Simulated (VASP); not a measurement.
# InP in VASP: a series of runs

The runs below take InP through single point, with LDA.

Program: VASP 6.6.1. These are calculated values, not measurements. Logs are shortened: lines on timing, memory, paths and dates and some standing lists are left out, and cuts for length are marked.

## 1. The cell of the first run

The cell holds a slab with vacuum, 2 atoms: a = 4.278 Å, b = 4.278 Å, c = 28.000 Å, α = 90.00°, β = 90.00°, γ = 120.00°.

## 2. Single point, LDA

INCAR reads:

```
SYSTEM = InP
PREC = Accurate
ENCUT = 400
EDIFF = 1E-6
ISMEAR = 0
SIGMA = 0.02
LREAL = .False.
LASPH = .True.
NELM = 120
ALGO = Normal
ISIF = 2
LWAVE = .False.
LCHARG = .False.
LDIPOL = .True.
IDIPOL = 3
DIPOL = 0.5 0.5 0.500
GGA = CA
NBANDS = 16
GGA_COMPAT = .False.
NELMDL = -8
```

KPOINTS reads:

```
Automatic mesh
0
Gamma
  9 9 1
  0 0 0
```

POSCAR reads:

```
InP
1.0
    4.2780000000      0.0000000000      0.0000000000
   -2.1390000000      3.7048566774      0.0000000000
    0.0000000000      0.0000000000     28.0000000000
In P
1 1
Direct
    0.3333333333      0.6666666667      0.5000000000
    0.6666666667      0.3333333333      0.5000000000
```

Potentials or basis: VASP PAW LDA potentials, release 64 (In_d, P).

Run with:

```bash
cat potpaw_LDA.64/In_d/POTCAR potpaw_LDA.64/P/POTCAR > POTCAR
mpirun -np 1 vasp_std > vasp.out
```

OUTCAR:

```text
SYSTEM = InP
   PREC = Accurate
   ENCUT = 400
   EDIFF = 1E-6
   ISMEAR = 0
   LREAL = .False.
   LASPH = .True.
   NELM = 120
   ISIF = 2
   GGA = CA
   NELMDL = -8

 ion  position               nearest neighbor table
   1  0.333  0.667  0.500-   2 2.47   2 2.47   2 2.47
   2  0.667  0.333  0.500-   1 2.47   1 2.47   1 2.47

  LATTYP: Found a hexagonal cell.
 ALAT       =     4.2780000000
 C/A-ratio  =     6.5451145395

  Lattice vectors:

 A1 = (   4.2780000000,   0.0000000000,   0.0000000000)
 A2 = (  -2.1390000000,   3.7048566774,   0.0000000000)
 A3 = (   0.0000000000,   0.0000000000,  28.0000000000)

Analysis of symmetry for initial positions (statically):
=====================================================================
 Subroutine PRICEL returns:
 Original cell was already a primitive cell.

 Routine SETGRP: Setting up the symmetry group for a
 hexagonal supercell.

 Subroutine GETGRP returns: Found 12 space group operations
 (whereof 12 operations were pure point group operations)
 out of a pool of 24 trial point group operations.

The static configuration has the point symmetry D_3h.

Analysis of symmetry for dynamics (positions and initial velocities):
=====================================================================
 Subroutine PRICEL returns:
 Original cell was already a primitive cell.

 Routine SETGRP: Setting up the symmetry group for a
 hexagonal supercell.

 Subroutine GETGRP returns: Found 12 space group operations
 (whereof 12 operations were pure point group operations)
 out of a pool of 24 trial point group operations.

The dynamic configuration has the point symmetry D_3h.

 Subroutine INISYM returns: Found 12 space group operations
 (whereof 12 operations are pure point group operations),
 and found     1 'primitive' translations

----------------------------------------------------------------------------------------

                                     Primitive cell

  volume of cell :     443.7826

  direct lattice vectors                    reciprocal lattice vectors
     4.278000000  0.000000000  0.000000000     0.233754091  0.134957987  0.000000000
    -2.139000000  3.704856677  0.000000000     0.000000000  0.269915974  0.000000000
     0.000000000  0.000000000 28.000000000     0.000000000  0.000000000  0.035714286

  length of vectors
     4.278000000  4.278000000 28.000000000     0.269915974  0.269915974  0.035714286

  position of ions in fractional coordinates (direct lattice)
     0.333333333  0.666666667  0.500000000
     0.666666667  0.333333333  0.500000000

  ion indices of the primitive-cell ions
   primitive index   ion index
                 1           1
                 2           2

----------------------------------------------------------------------------------------

 KPOINTS: Automatic mesh

Automatic generation of k-mesh.
 Grid dimensions read from file:
 generate k-points for:    9    9    1

 Generating k-lattice:

  Cartesian coordinates                     Fractional coordinates (reciprocal lattice)
     0.025972677  0.014995332  0.000000000     0.111111111  0.000000000  0.000000000
     0.000000000  0.029990664  0.000000000     0.000000000  0.111111111  0.000000000
     0.000000000  0.000000000  0.035714286     0.000000000  0.000000000  1.000000000

  Length of vectors
     0.029990664  0.029990664  0.035714286

  Shift w.r.t. Gamma in fractional coordinates (k-lattice)
     0.000000000  0.000000000  0.000000000

 Subroutine IBZKPT returns following result:
 ===========================================

 Found     12 irreducible k-points:

 Following reciprocal coordinates:
            Coordinates               Weight
  0.000000  0.000000  0.000000      1.000000
  0.111111  0.000000  0.000000      6.000000
  0.222222  0.000000  0.000000      6.000000
  0.333333  0.000000  0.000000      6.000000
  0.444444  0.000000  0.000000      6.000000
  0.111111  0.111111  0.000000      6.000000
  0.222222  0.111111  0.000000     12.000000
  0.333333  0.111111  0.000000     12.000000
  0.444444  0.111111  0.000000      6.000000
  0.222222  0.222222  0.000000      6.000000
  0.333333  0.222222  0.000000     12.000000
  0.333333  0.333333  0.000000      2.000000
   k-points           NKPTS =     12   k-points in BZ     NKDIM =     12   number of bands    NBANDS=     16
   number of dos      NEDOS =    301   number of ions     NIONS =      2
   total plane-waves  NPLWV = 150528
   dimension x,y,z NGX =    28 NGY =   28 NGZ =  192
   dimension x,y,z NGXF=    56 NGYF=   56 NGZF=  384
   ions per type =               1   1
   NGX,Y,Z   is equivalent  to a cutoff of  10.88, 10.88, 11.40 a.u.
   NGXF,Y,Z  is equivalent  to a cutoff of  21.76, 21.76, 22.80 a.u.
 SYSTEM =  InP
   PREC   = accura    normal or accurate (medium, high low for compatibility)
   ISTART =      0    job   : 0-new  1-cont  2-samecut
   ICHARG =      2    charge: 1-file 2-atom 10-const
   ISPIN  =      1    spin polarized calculation?
   LNONCOLLINEAR =      F non collinear calculations
   LSORBIT =      F    spin-orbit coupling
   LASPH  =      T    aspherical Exc in radial PAW
   ENCUT  =  400.0 eV  29.40 Ry    5.42 a.u.   6.98  6.98 45.66*2*pi/ulx,y,z
   NELM   =    120;   NELMIN=  2; NELMDL= -8     # of ELM steps
   EDIFF  = 0.1E-05   stopping-criterion for ELM
   LREAL  =      F    real-space projection
   EDIFFG = 0.1E-04   stopping-criterion for IOM
   NSW    =      0    number of steps for IOM
   IBRION =     -1    ionic relax: 0-MD 1-quasi-New 2-CG
   NFREE  =      0    steps in history (QN), initial steepest desc. (CG)
   ISIF   =      2    stress and relaxation
   ISYM   =      2    0-nonsym 1-usesym 2-fastsym
   POTIM  = 0.5000    time-step for ionic-motion
   TEBEG  =    0.0;   TEEND  =   0.0 temperature during run
   PSTRESS=    0.0 pullay stress
   NELECT =      18.0000    total number of electrons
   NUPDOWN=      -1.0000    fix difference up-down
   EMIN   =  10.00;   EMAX   =-10.00  energy-range for DOS
   EFERMI =   0.00;   METHOD = LEGACY
   ISMEAR =     0;   SIGMA  =   0.02  broadening in eV -4-tet -1-fermi 0-gaus
   EFERMI_NEDOS =   21; number of points for ismear=-14 and -15
   IALGO  =     38    algorithm
   IMIX   =      4    mixing-type and parameters
     AMIX     =   0.40;   BMIX     =  1.00
     AMIX_MAG =   1.60;   BMIX_MAG =  1.00
  volume/ion in A,a.u.               =     221.89      1497.40
  Fermi-wavevector in a.u.,A,eV,Ry     =   0.562482  1.062938  4.304699  0.316386
  Thomas-Fermi vector in A             =   1.599221
   LORBIT       =      0    0 simple, 1 ext, 2 COOP (PROOUT), +10 PAW based schemes
   GGA     = CA    functional components
   LHFCALC =     F    Hartree Fock is set to
   AEXX    =    0.0000 exact exchange contribution
   IVDW    =     0    specifies the selected vdW correction
   LEPSILON=     F    determine dielectric tensor
   LRPA    =     F    only Hartree local field effects (RPA)
 non-spin polarized calculation
 Gauss-broadening in eV      SIGMA  =   0.02
  energy-cutoff  :      400.00
  volume of cell :      443.78
 maximum number of plane-waves:      8109
 NGX is ok and might be reduce to    28
   NGX = 13   NGY = 13   NGZ = 91

 dipolmoment           0.000000      0.000000      0.000000 electrons x Angstroem

 number of electron      17.9999985 magnetization

 dipolmoment           0.000000      0.000000     -0.000000 electrons x Angstroem

 Free energy of the ion-electron system (eV)
  ---------------------------------------------------
  ext. energy  EPLUGINS =         0.00000000
  ---------------------------------------------------
  free energy    TOTEN  =        -8.45557699 eV

  energy without entropy =       -8.45555151  energy(sigma->0) =       -8.45556425

 E-fermi :  -4.1453     XC(G=0):  -1.5747

 val. band max:       -4.1802179565   @ k =   0.3333   0.3333   0.0000
 cond. band min:      -4.1141140273   @ k =   0.0000   0.0000   0.0000
 fundamental gap:      0.0661039292
 Fermi energy:        -4.1453337916

 k-point     1 :       0.0000    0.0000    0.0000
  band No.  band energies     occupation
      1     -18.6519      2.00000
      2     -18.5230      2.00000
      3     -18.5230      2.00000
      4     -18.3990      2.00000
      5     -18.3990      2.00000
      6     -14.4653      2.00000
[... 8 lines left out ...]
     15       1.1935      0.00000
     16       1.3957      0.00000

 k-point     2 :       0.1111    0.0000    0.0000
  band No.  band energies     occupation
      1     -18.6469      2.00000
      2     -18.5230      2.00000
      3     -18.5140      2.00000
      4     -18.4020      2.00000
      5     -18.3996      2.00000
      6     -14.3688      2.00000
[... 8 lines left out ...]
     15       1.3293      0.00000
     16       1.4391      0.00000

 k-point     3 :       0.2222    0.0000    0.0000
  band No.  band energies     occupation
      1     -18.6394      2.00000
      2     -18.5184      2.00000
      3     -18.4912      2.00000
      4     -18.4094      2.00000
      5     -18.4012      2.00000
      6     -14.0898      2.00000
[... 8 lines left out ...]
     15       1.7369      0.00000
     16       1.7378      0.00000

 k-point     4 :       0.3333    0.0000    0.0000
  band No.  band energies     occupation
      1     -18.6393      2.00000
      2     -18.5058      2.00000
      3     -18.4650      2.00000
      4     -18.4179      2.00000
      5     -18.4030      2.00000
      6     -13.6813      2.00000
[... 8 lines left out ...]
     15       2.4214      0.00000
     16       2.7977      0.00000

 k-point     5 :       0.4444    0.0000    0.0000
  band No.  band energies     occupation
      1     -18.6430      2.00000
      2     -18.4943      2.00000
      3     -18.4477      2.00000
      4     -18.4234      2.00000
      5     -18.4042      2.00000
      6     -13.3163      2.00000
[... 8 lines left out ...]
     15       3.3430      0.00000
     16       3.5146      0.00000

 k-point     6 :       0.1111    0.1111    0.0000
  band No.  band energies     occupation
      1     -18.6400      2.00000
      2     -18.5225      2.00000
      3     -18.4971      2.00000
      4     -18.4070      2.00000
      5     -18.4010      2.00000
      6     -14.1805      2.00000
[... 8 lines left out ...]
     15       1.5626      0.00000
     16       1.6241      0.00000

 k-point     7 :       0.2222    0.1111    0.0000
  band No.  band energies     occupation
      1     -18.6338      2.00000
      2     -18.5166      2.00000
      3     -18.4727      2.00000
      4     -18.4144      2.00000
      5     -18.4032      2.00000
      6     -13.8310      2.00000
[... 8 lines left out ...]
     15       2.1381      0.00000
     16       2.5512      0.00000

 k-point     8 :       0.3333    0.1111    0.0000
  band No.  band energies     occupation
      1     -18.6334      2.00000
      2     -18.5041      2.00000
      3     -18.4541      2.00000
      4     -18.4208      2.00000
      5     -18.4052      2.00000
      6     -13.4199      2.00000
[... 8 lines left out ...]
     15       2.9490      0.00000
     16       3.0474      0.00000

 k-point     9 :       0.4444    0.1111    0.0000
  band No.  band energies     occupation
      1     -18.6345      2.00000
      2     -18.4972      2.00000
      3     -18.4476      2.00000
      4     -18.4234      2.00000
      5     -18.4060      2.00000
      6     -13.2078      2.00000
[... 8 lines left out ...]
     15       3.7699      0.00000
     16       3.8050      0.00000

 k-point    10 :       0.2222    0.2222    0.0000
  band No.  band energies     occupation
      1     -18.6233      2.00000
      2     -18.5143      2.00000
      3     -18.4570      2.00000
      4     -18.4188      2.00000
      5     -18.4067      2.00000
      6     -13.4618      2.00000
[... 8 lines left out ...]
     15       2.8122      0.00000
     16       2.8346      0.00000

 k-point    11 :       0.3333    0.2222    0.0000
  band No.  band energies     occupation
      1     -18.6160      2.00000
      2     -18.5085      2.00000
      3     -18.4521      2.00000
      4     -18.4211      2.00000
      5     -18.4094      2.00000
      6     -13.1462      2.00000
[... 8 lines left out ...]
     15       3.5830      0.00000
     16       3.6105      0.00000

 k-point    12 :       0.3333    0.3333    0.0000
  band No.  band energies     occupation
      1     -18.6050      2.00000
      2     -18.5119      2.00000
      3     -18.4539      2.00000
      4     -18.4202      2.00000
      5     -18.4122      2.00000
      6     -13.0225      2.00000
[... 8 lines left out ...]
     15       3.1506      0.00000
     16       3.8151      0.00000

------------------------ aborting loop because EDIFF is reached ----------------------------------------

 vacuum level on the upper side and lower side of the slab       (xc-potential included)        -0.007        -0.007

  FORCE on cell =-STRESS in cart. coord.  units (eV):
  Direction    XX          YY          ZZ          XY          YZ          ZX
  --------------------------------------------------------------------------------------
  -------------------------------------------------------------------------------------
  Total       -2.0529706     -2.0529706     -0.0172687      0.0000000      0.0000000      0.0000000
  in kB       -7.4117895     -7.4117895     -0.0623447      0.0000000      0.0000000      0.0000000
  external PRESSURE =      -4.9619746 kB  Pullay stress =       0.0000000 kB

 VOLUME and BASIS-vectors are now :
 -----------------------------------------------------------------------------
  energy-cutoff  :      400.00
  volume of cell :      443.78
      direct lattice vectors                 reciprocal lattice vectors
     4.278000000  0.000000000  0.000000000     0.233754091  0.134957987  0.000000000
    -2.139000000  3.704856677  0.000000000     0.000000000  0.269915974  0.000000000
     0.000000000  0.000000000 28.000000000     0.000000000  0.000000000  0.035714286

 POSITION                                       TOTAL-FORCE (eV/Angst)
 -----------------------------------------------------------------------------------
     -0.00000      2.46990     14.00000        -0.000000     -0.000000      0.000000
      2.13900      1.23495     14.00000         0.000000      0.000000      0.000000
 -----------------------------------------------------------------------------------
    total drift:                                0.000001     -0.000001     -0.000000

  FREE ENERGIE OF THE ION-ELECTRON SYSTEM (eV)
  ---------------------------------------------------
  free  energy   TOTEN  =        -8.4555769922 eV

  energy  without entropy=       -8.4555515125  energy(sigma->0) =       -8.45556425

 vacuum level on the upper side and lower side of the slab         1.158         1.158
```

It took 79 s on 1 thread of AMD EPYC 7R43 (Zen 3), shared host; peak memory 0.28 GiB.

What came out:

- Free energy: -8.4556 eV
- Band gap on the k mesh: 0.07 eV, indirect (least direct gap 0.75 eV)

Caveat: spin-orbit coupling is left out, which moves the levels of the heavy elements.

## 3. Single point, LDA

This run uses another cell than the first one, of 228.90 Å³/atom, 1.032 times its volume.

INCAR reads:

```
SYSTEM = InP
PREC     = Accurate       ! precision mode
ENCUT    = 400            ! plane-wave cutoff, eV
EDIFF    = 1E-6           ! SCF threshold, eV
ISMEAR   = 0              ! smearing method
SIGMA    = 0.02           ! smearing width, eV
LREAL    = .False.        ! projectors in reciprocal space
LASPH    = .True.         ! aspherical terms in the spheres
NELM     = 120            ! most SCF steps
ALGO     = Normal         ! electronic algorithm
ISIF     = 2              ! what is computed and relaxed
LWAVE    = .False.        ! write WAVECAR
LCHARG   = .True.         ! write CHGCAR
LDIPOL   = .True.       
IDIPOL   = 3            
DIPOL    = 0.5 0.5 0.500
LELF     = .True.         ! ELF
LVHAR    = .True.       
LVACPOTAV= .True.       
NBANDS   = 16             ! bands
GGA_COMPAT= .False.      
NELMDL   = -8
```

KPOINTS reads:

```
regular mesh
0
Gamma
  9 9 1
  0 0 0
```

POSCAR reads:

```
InP
1.0
    4.3450000000      0.0000000000      0.0000000000
   -2.1725000000      3.7628803794      0.0000000000
    0.0000000000      0.0000000000     28.0000000000
In P
1 1
Direct
    0.3333333333      0.6666666667      0.5000000000
    0.6666666667      0.3333333333      0.5000000000
```

Potentials or basis: VASP PAW LDA potentials, release 64 (In_d, P).

Run with:

```bash
cat potpaw_LDA.64/In_d/POTCAR potpaw_LDA.64/P/POTCAR > POTCAR
mpirun -np 1 vasp_std > vasp.out
```

It took 86 s on 1 thread of AMD EPYC 7R43 (Zen 3), shared host; peak memory 0.29 GiB.

The run converged. Its results:

- Free energy: -8.3817 eV
- Band gap on the k mesh: zero (band 9 reaches -4.21 eV, above the bottom of band 10 at -4.44 eV)

Levels at points of the mesh, in eV from the Fermi level:
```csv
k point,band 6,band 7,band 8,band 9,band 10,band 11,band 12,band 13
"(0.00, 0.00, 0.00)",-10.16,-1.62,-0.74,-0.74,-0.23,4.32,4.32,4.32
```

Caveat: spin-orbit coupling is left out, which moves the levels of the heavy elements.
